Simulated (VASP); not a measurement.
# CsMn (Pm-3m) in VASP: relaxation of cell and atoms with PBE

Aim: the relaxation of cell and atoms of CsMn with PBE.

All numbers are computed with VASP 6.6.1; they aren't measurements. Logs are shortened: lines on timing, memory, paths and dates and some standing lists are left out, and cuts for length are marked.

## (1) The cell of the first run

The structure is cubic, space group Pm-3m (No. 221). Conventional cell: a = 3.916 Å, b = 3.916 Å, c = 3.916 Å, α = 90.00°, β = 90.00°, γ = 90.00°. Cs (site symmetry m-3m) has 8 Mn at 3.39 Å and 6 Cs at 3.92 Å within 4.5 Å. Mn (site symmetry m-3m) has 8 Cs at 3.39 Å and 6 Mn at 3.92 Å within 4.5 Å.

## (2) Relaxation of cell and atoms, PBE, collinear spin, ferromagnetic start

INCAR

```
ALGO     = Normal         # electronic algorithm
EDIFF    = 1E-7           # SCF threshold, eV
EDIFFG   = -0.04          # ionic threshold
ENCUT    = 680            # plane-wave cutoff, eV
GGA      = PE             # functional
GGA_COMPAT= F            
IBRION   = 2              # ionic algorithm
ISIF     = 3              # what is computed and relaxed
ISMEAR   = 0              # smearing method
ISPIN    = 2              # spin polarisation
LASPH    = T              # aspherical terms in the spheres
LCHARG   = F              # write CHGCAR
LMAXMIX  = 4              # l up to which the mixer works
LORBIT   = 11             # projections on sites
LREAL    = F              # projectors in reciprocal space
LWAVE    = F              # write WAVECAR
MAGMOM   = 0 4.61         # initial moments
NELM     = 200            # most SCF steps
NELMIN   = 4            
NSW      = 90             # ionic steps
PREC     = Accurate       # precision mode
SIGMA    = 0.1            # smearing width, eV
```

KPOINTS

```
k-points
0
Gamma
  4 4 4
```

POSCAR

```
CsMn
1.0
    3.9160038254      0.0000000000      0.0000000000
    0.0000000000      3.9160038254      0.0000000000
    0.0000000000      0.0000000000      3.9160038254
Cs Mn
1 1
Direct
    0.0000000000      0.0000000000      0.0000000000
    0.5000000000      0.5000000000      0.5000000000
```

Potentials or basis: VASP PAW PBE potentials, release 64 (Cs_sv, Mn_sv).

The run is started by

```
cat potpaw_PBE.64/Cs_sv/POTCAR potpaw_PBE.64/Mn_sv/POTCAR > POTCAR
mpirun -np 1 vasp_std > vasp.out
```

OUTCAR:

```text
EDIFF = 1E-7
   EDIFFG = -0.04
   ENCUT = 680
   GGA = PE
   IBRION = 2
   ISIF = 3
   ISMEAR = 0
   ISPIN = 2
   LASPH = T
   LORBIT = 11
   LREAL = F
   NELM = 200
   NELMIN = 4
   NSW = 90
   PREC = Accurate

 ion  position               nearest neighbor table
   1  0.000  0.000  0.000-
   2  0.500  0.500  0.500-

  LATTYP: Found a simple cubic cell.
 ALAT       =     3.9160038254

  Lattice vectors:

 A1 = (   3.9160038254,   0.0000000000,   0.0000000000)
 A2 = (   0.0000000000,   3.9160038254,   0.0000000000)
 A3 = (   0.0000000000,   0.0000000000,   3.9160038254)

Analysis of symmetry for initial positions (statically):
=====================================================================
 Subroutine PRICEL returns:
 Original cell was already a primitive cell.

 Routine SETGRP: Setting up the symmetry group for a
 simple cubic supercell.

 Subroutine GETGRP returns: Found 48 space group operations
 (whereof 48 operations were pure point group operations)
 out of a pool of 48 trial point group operations.

The static configuration has the point symmetry O_h .

Analysis of symmetry for dynamics (positions and initial velocities):
=====================================================================
 Subroutine PRICEL returns:
 Original cell was already a primitive cell.

 Routine SETGRP: Setting up the symmetry group for a
 simple cubic supercell.

 Subroutine GETGRP returns: Found 48 space group operations
 (whereof 48 operations were pure point group operations)
 out of a pool of 48 trial point group operations.

The dynamic configuration has the point symmetry O_h .

Analysis of structural, dynamic, and magnetic symmetry:
=====================================================================
 Subroutine PRICEL returns:
 Original cell was already a primitive cell.

 Routine SETGRP: Setting up the symmetry group for a
 simple cubic supercell.

 Subroutine GETGRP returns: Found 48 space group operations
 (whereof 48 operations were pure point group operations)
 out of a pool of 48 trial point group operations.

The overall configuration has the point symmetry O_h .

 Subroutine INISYM returns: Found 48 space group operations
 (whereof 48 operations are pure point group operations),
 and found     1 'primitive' translations

----------------------------------------------------------------------------------------

                                     Primitive cell

  volume of cell :      60.0523

  direct lattice vectors                    reciprocal lattice vectors
     3.916003825  0.000000000  0.000000000     0.255362365  0.000000000  0.000000000
     0.000000000  3.916003825  0.000000000     0.000000000  0.255362365  0.000000000
     0.000000000  0.000000000  3.916003825     0.000000000  0.000000000  0.255362365

  length of vectors
     3.916003825  3.916003825  3.916003825     0.255362365  0.255362365  0.255362365

  position of ions in fractional coordinates (direct lattice)
     0.000000000  0.000000000  0.000000000
     0.500000000  0.500000000  0.500000000

  ion indices of the primitive-cell ions
   primitive index   ion index
                 1           1
                 2           2

----------------------------------------------------------------------------------------

 KPOINTS: k-points

Automatic generation of k-mesh.
 Grid dimensions read from file:
 generate k-points for:    4    4    4

 Generating k-lattice:

  Cartesian coordinates                     Fractional coordinates (reciprocal lattice)
     0.063840591  0.000000000  0.000000000     0.250000000  0.000000000  0.000000000
     0.000000000  0.063840591  0.000000000     0.000000000  0.250000000  0.000000000
     0.000000000  0.000000000  0.063840591     0.000000000  0.000000000  0.250000000

  Length of vectors
     0.063840591  0.063840591  0.063840591

  Shift w.r.t. Gamma in fractional coordinates (k-lattice)
     0.000000000  0.000000000  0.000000000

 Subroutine IBZKPT returns following result:
 ===========================================

 Found     10 irreducible k-points:

 Following reciprocal coordinates:
            Coordinates               Weight
  0.000000  0.000000  0.000000      1.000000
  0.250000  0.000000  0.000000      6.000000
  0.500000  0.000000  0.000000      3.000000
  0.250000  0.250000  0.000000     12.000000
  0.500000  0.250000  0.000000     12.000000
  0.500000  0.500000  0.000000      3.000000
  0.250000  0.250000  0.250000      8.000000
  0.500000  0.250000  0.250000     12.000000
  0.500000  0.500000  0.250000      6.000000
  0.500000  0.500000  0.500000      1.000000
   k-points           NKPTS =     10   k-points in BZ     NKDIM =     10   number of bands    NBANDS=     18
   number of dos      NEDOS =    301   number of ions     NIONS =      2
   total plane-waves  NPLWV =  46656
   dimension x,y,z NGX =    36 NGY =   36 NGZ =   36
   dimension x,y,z NGXF=    72 NGYF=   72 NGZF=   72
   ions per type =               1   1
   NGX,Y,Z   is equivalent  to a cutoff of  15.28, 15.28, 15.28 a.u.
   NGXF,Y,Z  is equivalent  to a cutoff of  30.57, 30.57, 30.57 a.u.
 SYSTEM =  unknown system
   PREC   = accura    normal or accurate (medium, high low for compatibility)
   ISTART =      0    job   : 0-new  1-cont  2-samecut
   ICHARG =      2    charge: 1-file 2-atom 10-const
   ISPIN  =      2    spin polarized calculation?
   LNONCOLLINEAR =      F non collinear calculations
   LSORBIT =      F    spin-orbit coupling
   LASPH  =      T    aspherical Exc in radial PAW
   ENCUT  =  680.0 eV  49.98 Ry    7.07 a.u.   8.33  8.33  8.33*2*pi/ulx,y,z
   NELM   =    200;   NELMIN=  4; NELMDL= -5     # of ELM steps
   EDIFF  = 0.1E-06   stopping-criterion for ELM
   LREAL  =      F    real-space projection
   EDIFFG = -.4E-01   stopping-criterion for IOM
   NSW    =     90    number of steps for IOM
   IBRION =      2    ionic relax: 0-MD 1-quasi-New 2-CG
   NFREE  =      1    steps in history (QN), initial steepest desc. (CG)
   ISIF   =      3    stress and relaxation
   ISYM   =      2    0-nonsym 1-usesym 2-fastsym
   POTIM  = 0.5000    time-step for ionic-motion
   TEBEG  =    0.0;   TEEND  =   0.0 temperature during run
   PSTRESS=    0.0 pullay stress
   NELECT =      24.0000    total number of electrons
   NUPDOWN=      -1.0000    fix difference up-down
   EMIN   =  10.00;   EMAX   =-10.00  energy-range for DOS
   EFERMI =   0.00;   METHOD = LEGACY
   ISMEAR =     0;   SIGMA  =   0.10  broadening in eV -4-tet -1-fermi 0-gaus
   EFERMI_NEDOS =   21; number of points for ismear=-14 and -15
   IALGO  =     38    algorithm
   IMIX   =      4    mixing-type and parameters
     AMIX     =   0.40;   BMIX     =  1.00
     AMIX_MAG =   1.60;   BMIX_MAG =  1.00
  volume/ion in A,a.u.               =      30.03       202.63
  Fermi-wavevector in a.u.,A,eV,Ry     =   1.205875  2.278773 19.784687  1.454133
  Thomas-Fermi vector in A             =   2.341558
   LORBIT       =     11    0 simple, 1 ext, 2 COOP (PROOUT), +10 PAW based schemes
   GGA     = PE    functional components
   LHFCALC =     F    Hartree Fock is set to
   AEXX    =    0.0000 exact exchange contribution
   IVDW    =     0    specifies the selected vdW correction
   LEPSILON=     F    determine dielectric tensor
   LRPA    =     F    only Hartree local field effects (RPA)
 conjugate gradient relaxation of ions
 spin polarized calculation
 Gauss-broadening in eV      SIGMA  =   0.10
  energy-cutoff  :      680.00
  volume of cell :       60.05
 maximum number of plane-waves:      2469
 NGX is ok and might be reduce to    36

--------------------------------------- Ionic step        1  -------------------------------------------

 number of electron      23.9999997 magnetization       4.1562452

 Free energy of the ion-electron system (eV)
  ---------------------------------------------------
  ext. energy  EPLUGINS =         0.00000000
  ---------------------------------------------------
  free energy    TOTEN  =        -6.96288622 eV

  energy without entropy =       -6.94760991  energy(sigma->0) =       -6.95524807

 E-fermi :   4.8158     XC(G=0):  -9.5324

 val. band max:        4.8095658450   @ k =   0.5000   0.2500   0.0000
 cond. band min:       4.8320164657   @ k =   0.2500   0.2500   0.2500
 fundamental gap:      0.0224506207
 Fermi energy:         4.8158399820

 spin component 1

 k-point     1 :       0.0000    0.0000    0.0000
  band No.  band energies     occupation
      1     -76.6302      1.00000
      2     -45.3911      1.00000
      3     -45.3911      1.00000
      4     -45.3911      1.00000
      5     -17.7766      1.00000
      6      -4.1075      1.00000
[... 10 lines left out ...]
     17      10.7384      0.00000
     18      10.7384      0.00000
[... 530 lines left out ...]
 POSITION                                       TOTAL-FORCE (eV/Angst)
 -----------------------------------------------------------------------------------
      0.00000      0.00000      0.00000        -0.000000     -0.000000      0.000000
      2.19172      2.19172      2.19172         0.000000      0.000000      0.000000
 -----------------------------------------------------------------------------------
    total drift:                                0.000000      0.000000      0.000000

  FREE ENERGIE OF THE ION-ELECTRON SYSTEM (eV)
  ---------------------------------------------------
  free  energy   TOTEN  =        -7.3176855910 eV

  energy  without entropy=       -7.2993291494  energy(sigma->0) =       -7.30850737

--------------------------------------- Ionic step        5  -------------------------------------------

 number of electron      23.9999971 magnetization       4.3399708

 Free energy of the ion-electron system (eV)
  ---------------------------------------------------
  ext. energy  EPLUGINS =         0.00000000
  ---------------------------------------------------
  free energy    TOTEN  =        -7.31954835 eV

  energy without entropy =       -7.29886946  energy(sigma->0) =       -7.30920890

 E-fermi :   2.8376     XC(G=0):  -7.9954

 val. band max:        2.8374853217   @ k =   0.5000   0.5000   0.0000
 cond. band min:       2.8470977985   @ k =   0.5000   0.5000   0.5000
 fundamental gap:      0.0096124768
 Fermi energy:         2.8376437376

 spin component 1

 k-point     1 :       0.0000    0.0000    0.0000
  band No.  band energies     occupation
      1     -79.1117      1.00000
      2     -47.8631      1.00000
      3     -47.8631      1.00000
      4     -47.8631      1.00000
      5     -19.8862      1.00000
      6      -6.5384      1.00000
[... 10 lines left out ...]
     17       6.8039      0.00000
     18       6.8039      0.00000
[... 422 lines left out ...]
 POSITION                                       TOTAL-FORCE (eV/Angst)
 -----------------------------------------------------------------------------------
      0.00000      0.00000      0.00000        -0.000000     -0.000000      0.000000
      2.21098      2.21098      2.21098         0.000000      0.000000      0.000000
 -----------------------------------------------------------------------------------
    total drift:                                0.000000      0.000000      0.000000

  FREE ENERGIE OF THE ION-ELECTRON SYSTEM (eV)
  ---------------------------------------------------
  free  energy   TOTEN  =        -7.3195483451 eV

  energy  without entropy=       -7.2988694647  energy(sigma->0) =       -7.30920890

 reached required accuracy - stopping structural energy minimisation

 total charge

# of ion       s       p       d       tot
------------------------------------------
    1        1.850   4.647   0.067   6.563
    2        2.251   5.944   4.646  12.842
--------------------------------------------------
tot          4.101  10.591   4.713  19.405

 magnetization (x)

# of ion       s       p       d       tot
------------------------------------------
    1       -0.006   0.012  -0.017  -0.011
    2        0.057   0.004   3.921   3.982
--------------------------------------------------
tot          0.051   0.016   3.904   3.971
```

Wall time 4 min (1 thread of AMD EPYC 7R13 (Zen 3), shared host); peak memory 0.22 GiB.

Results:

```yaml
Free_energy: -7.3195 eV
Relaxed_volume: 43.23 Å³/atom
Relaxed_cell: a = 4.422 Å, b = 4.422 Å, c = 4.422 Å, α = 90.00°, β = 90.00°, γ = 90.00°
Space_group_after_relaxing_to_0.1_Å: Pm-3m (No. 221)
Energy_gained_by_relaxing: 178.3 meV/atom
Ionic_steps: 5
Pressure_after_relaxing: 0.1 GPa
Net_moment: 4.34 μB per cell
Site_moments: Cs -0.01; Mn +3.98 μB
Valence_electrons_inside_the_program's_atomic_spheres: Cs 6.56; Mn 12.84
```

Step by step:
| step | energy change (eV) | largest force (eV/Å) | pressure (GPa) | volume (Å³) |
| --- | --- | --- | --- | --- |
| 1 | 0.0000 | 0.0000 | 5.97 | 60.05 |
| 2 | -0.2585 | 0.0000 | 2.41 | 70.32 |
| 3 | -0.3466 | 0.0000 | 0.55 | 80.43 |
| 4 | -0.3548 | 0.0000 | 0.18 | 84.23 |
| 5 | -0.3567 | 0.0000 | 0.09 | 86.47 |

Final structure:
```cif
data_structure
_symmetry_space_group_name_H-M 'P 1'
_symmetry_Int_Tables_number 1
_cell_length_a 4.4220
_cell_length_b 4.4220
_cell_length_c 4.4220
_cell_angle_alpha 90.000
_cell_angle_beta 90.000
_cell_angle_gamma 90.000
_cell_volume 86.47
loop_
_atom_site_label
_atom_site_type_symbol
_atom_site_fract_x
_atom_site_fract_y
_atom_site_fract_z
_atom_site_occupancy
Cs1 Cs 0.00000 0.00000 0.00000 1
Mn1 Mn 0.50000 0.50000 0.50000 1
```

Caveat: the k points lie up to 0.36 Å⁻¹ apart in the final cell; the volume moved by over 15 % at a fixed basis, so the end points are rough; spin-orbit coupling is left out, which moves the levels of the heavy elements.
